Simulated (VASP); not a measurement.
# Be3Hg (Fm-3m) in VASP: relaxation of cell and atoms with PBE

Aim: the relaxation of cell and atoms of Be3Hg with PBE.

All numbers are computed with VASP 6.6.1; they aren't measurements. Logs are shortened: lines on timing, memory, paths and dates and some standing lists are left out, and cuts for length are marked.

### Step 1. The cell of the first run

Symmetry: Fm-3m, No. 225, cubic system. Conventional cell: a = 5.898 Å, b = 5.898 Å, c = 5.898 Å, α = 90.00°, β = 90.00°, γ = 90.00°. Within 3.4 Å of Be (site symmetry -43m) lie 10 Be at 2.55 to 2.95 Å and 4 Hg at 2.55 Å. Within 3.4 Å of Be (site symmetry m-3m) lie 8 Be at 2.55 Å and 6 Hg at 2.95 Å. Hg (site symmetry m-3m) has 14 Be at 2.55 to 2.95 Å within 3.4 Å.

The cell was generated, and may not be a known phase.

### Step 2. Relaxation of cell and atoms, PBE

The input, INCAR:

```
SYSTEM = Be3Hg
ALGO     = Normal         ! electronic algorithm
EDIFF    = 1E-7           ! SCF threshold, eV
EDIFFG   = -0.04          ! ionic threshold
ENCUT    = 600            ! plane-wave cutoff, eV
GGA      = PE             ! functional
GGA_COMPAT= .False.      
IBRION   = 2              ! ionic algorithm
ISIF     = 3              ! what is computed and relaxed
ISMEAR   = 0              ! smearing method
LASPH    = .True.         ! aspherical terms in the spheres
LCHARG   = .False.        ! write CHGCAR
LREAL    = .False.        ! projectors in reciprocal space
LWAVE    = .False.        ! write WAVECAR
NELM     = 120            ! most SCF steps
NELMIN   = 4            
NSW      = 90             ! ionic steps
PREC     = Accurate       ! precision mode
SIGMA    = 0.1            ! smearing width, eV
```

The input, KPOINTS:

```
k-points
0
Gamma
  6 6 6
  0 0 0
```

The input, POSCAR:

```
Be3Hg
1.0
    0.0000000000      2.9487975600      2.9487975600
    2.9487975600      0.0000000000      2.9487975600
    2.9487975600      2.9487975600      0.0000000000
Be Hg
3 1
Direct
    0.2500000000      0.2500000000      0.2500000000
    0.7500000000      0.7500000000      0.7500000000
    0.5000000000      0.5000000000      0.5000000000
    0.0000000000      0.0000000000      0.0000000000
```

Potentials or basis: VASP PAW PBE potentials, release 64 (Be, Hg).

The run is started by

```bash
$ cat potpaw_PBE.64/Be/POTCAR potpaw_PBE.64/Hg/POTCAR > POTCAR
$ mpirun -np 1 vasp_std > vasp.out
```

OUTCAR:

```text
SYSTEM = Be3Hg
   EDIFF = 1E-7
   EDIFFG = -0.04
   ENCUT = 600
   GGA = PE
   IBRION = 2
   ISIF = 3
   ISMEAR = 0
   LASPH = .True.
   LREAL = .False.
   NELM = 120
   NELMIN = 4
   NSW = 90
   PREC = Accurate

 ion  position               nearest neighbor table
   1  0.250  0.250  0.250-   4 2.55   4 2.55   4 2.55   4 2.55
   2  0.750  0.750  0.750-   4 2.55   4 2.55   4 2.55   4 2.55
   3  0.500  0.500  0.500-   4 2.95   4 2.95   4 2.95   4 2.95   4 2.95   4 2.95
   4  0.000  0.000  0.000-   1 2.55   2 2.55   2 2.55   2 2.55   2 2.55   1 2.55   1 2.55   1 2.55
                             3 2.95   3 2.95   3 2.95   3 2.95   3 2.95   3 2.95

  LATTYP: Found a face centered cubic cell.
 ALAT       =     5.8975951200

  Lattice vectors:

 A1 = (   0.0000000000,   2.9487975600,   2.9487975600)
 A2 = (   2.9487975600,   0.0000000000,   2.9487975600)
 A3 = (   2.9487975600,   2.9487975600,   0.0000000000)

Analysis of symmetry for initial positions (statically):
=====================================================================
 Subroutine PRICEL returns:
 Original cell was already a primitive cell.

 Routine SETGRP: Setting up the symmetry group for a
 face centered cubic supercell.

 Subroutine GETGRP returns: Found 48 space group operations
 (whereof 48 operations were pure point group operations)
 out of a pool of 48 trial point group operations.

The static configuration has the point symmetry O_h .

Analysis of symmetry for dynamics (positions and initial velocities):
=====================================================================
 Subroutine PRICEL returns:
 Original cell was already a primitive cell.

 Routine SETGRP: Setting up the symmetry group for a
 face centered cubic supercell.

 Subroutine GETGRP returns: Found 48 space group operations
 (whereof 48 operations were pure point group operations)
 out of a pool of 48 trial point group operations.

The dynamic configuration has the point symmetry O_h .

 Subroutine INISYM returns: Found 48 space group operations
 (whereof 48 operations are pure point group operations),
 and found     1 'primitive' translations

----------------------------------------------------------------------------------------
[... 157 lines left out ...]
     2.948797560  2.948797560  0.000000000     0.169560639  0.169560639 -0.169560639

 POSITION                                       TOTAL-FORCE (eV/Angst)
 -----------------------------------------------------------------------------------
      1.47440      1.47440      1.47440         0.000000      0.000000      0.000000
      4.42320      4.42320      4.42320        -0.000000     -0.000000     -0.000000
      2.94880      2.94880      2.94880        -0.000000     -0.000000     -0.000000
      0.00000      0.00000      0.00000        -0.000000     -0.000000     -0.000000
 -----------------------------------------------------------------------------------
    total drift:                               -0.000000      0.000000      0.000000

  FREE ENERGIE OF THE ION-ELECTRON SYSTEM (eV)
  ---------------------------------------------------
  free  energy   TOTEN  =        -9.1977943275 eV

  energy  without entropy=       -9.1952126303  energy(sigma->0) =       -9.19650348

--------------------------------------- Ionic step        2  -------------------------------------------

 number of electron      18.0000000 magnetization

 Free energy of the ion-electron system (eV)
  ---------------------------------------------------
  ext. energy  EPLUGINS =         0.00000000
  ---------------------------------------------------
  free energy    TOTEN  =        -9.29757455 eV

  energy without entropy =       -9.28730276  energy(sigma->0) =       -9.29243866

 E-fermi :   6.5514     XC(G=0): -10.9304

 val. band max:        6.5245200280   @ k =   0.5000   0.3333   0.0000
 cond. band min:       6.5659823102   @ k =   0.1667   0.0000   0.0000
 fundamental gap:      0.0414622822
 Fermi energy:         6.5513698302

 k-point     1 :       0.0000    0.0000    0.0000
  band No.  band energies     occupation
      1      -5.4211      2.00000
      2      -3.1215      2.00000
      3      -3.1215      2.00000
      4      -3.1215      2.00000
      5      -2.4685      2.00000
      6      -2.4685      2.00000
      7       6.9524      0.00000
      8       6.9524      0.00000
      9       6.9524      0.00000
     10       8.5510      0.00000
     11       8.5510      0.00000
     12       8.5510      0.00000
     13       9.8487      0.00000
[... 226 lines left out ...]
  band No.  band energies     occupation
      1      -3.3233      2.00000
      2      -3.1819      2.00000
      3      -2.7981      2.00000
      4      -2.5109      2.00000
      5      -2.4648      2.00000
      6      -0.8108      2.00000
      7       0.2402      2.00000
      8       1.4771      2.00000
      9       1.7612      2.00000
     10       7.6909      0.00000
     11       8.6227      0.00000
     12      11.1225      0.00000
     13      11.7193      0.00000

------------------------ aborting loop because EDIFF is reached ----------------------------------------

  FORCE on cell =-STRESS in cart. coord.  units (eV):
  Direction    XX          YY          ZZ          XY          YZ          ZX
  --------------------------------------------------------------------------------------
  -------------------------------------------------------------------------------------
  Total        0.0469632      0.0469632      0.0469632     -0.0000000      0.0000000      0.0000000
  in kB        1.5994993      1.5994993      1.5994993     -0.0000000      0.0000000      0.0000000
  external PRESSURE =       1.5994993 kB  Pullay stress =       0.0000000 kB

 VOLUME and BASIS-vectors are now :
 -----------------------------------------------------------------------------
  energy-cutoff  :      600.00
  volume of cell :       47.04
      direct lattice vectors                 reciprocal lattice vectors
    -0.000000000  2.865177383  2.865177383    -0.174509265  0.174509265  0.174509265
     2.865177383 -0.000000000  2.865177383     0.174509265 -0.174509265  0.174509265
     2.865177383  2.865177383 -0.000000000     0.174509265  0.174509265 -0.174509265

 POSITION                                       TOTAL-FORCE (eV/Angst)
 -----------------------------------------------------------------------------------
      1.43259      1.43259      1.43259        -0.000000      0.000000     -0.000000
      4.29777      4.29777      4.29777        -0.000000      0.000000      0.000000
      2.86518      2.86518      2.86518         0.000000     -0.000000     -0.000000
      5.73035      5.73035      5.73035         0.000000     -0.000000     -0.000000
 -----------------------------------------------------------------------------------
    total drift:                                0.000000      0.000000      0.000000

  FREE ENERGIE OF THE ION-ELECTRON SYSTEM (eV)
  ---------------------------------------------------
  free  energy   TOTEN  =        -9.2975745541 eV

  energy  without entropy=       -9.2873027583  energy(sigma->0) =       -9.29243866

 reached required accuracy - stopping structural energy minimisation
```

CONTCAR:

```text
Be3Hg
   1.00000000000000
    -0.0000000000000000    2.8651773828678357    2.8651773828678357
     2.8651773828678357   -0.0000000000000000    2.8651773828678357
     2.8651773828678357    2.8651773828678357   -0.0000000000000000
  Be              Hg
     3     1
Direct
     0.2500000000000000    0.2500000000000000    0.2500000000000000
     0.7500000000000000    0.7500000000000000    0.7500000000000000
     0.5000000000000000    0.5000000000000000    0.5000000000000000
     1.0000000000000000    1.0000000000000000    1.0000000000000000

  0.00000000E+00  0.00000000E+00  0.00000000E+00
  0.00000000E+00  0.00000000E+00  0.00000000E+00
  0.00000000E+00  0.00000000E+00  0.00000000E+00
  0.00000000E+00  0.00000000E+00  0.00000000E+00
```

Run time: 33 s. Hardware: 1 thread of Intel Xeon 8481C, shared host; peak memory 0.21 GiB.

Results:

- Free energy: -9.2976 eV
- Relaxed volume: 11.76 Å³/atom
- Relaxed cell: a = 4.052 Å, b = 4.052 Å, c = 4.052 Å, α = 60.00°, β = 60.00°, γ = 60.00°
- Space group after relaxing (to 0.1 Å): Fm-3m (No. 225)
- Energy gained by relaxing: 24.9 meV/atom
- Ionic steps: 2
- Pressure after relaxing: 0.2 GPa
- Band gap on the k mesh: zero (bands 9 and 10 overlap by 1.17 eV)

The path:
```csv
step,energy change (eV),largest force (eV/Å),pressure (GPa),volume (Å³)
1,0.0000,0.0000,-7.35,51.28
2,-0.0998,0.0000,0.16,47.04
```

Final structure:
```
Be Hg
1.0
     0.00000    2.86518    2.86518
     2.86518    0.00000    2.86518
     2.86518    2.86518    0.00000
Be Hg
3 1
Direct
  0.25000 0.25000 0.25000
  0.75000 0.75000 0.75000
  0.50000 0.50000 0.50000
  0.00000 0.00000 0.00000
```

Caveat: spin-orbit coupling is left out, which moves the levels of the heavy elements.

The gap in the log of VASP goes by the Fermi energy; the results here count the filled bands.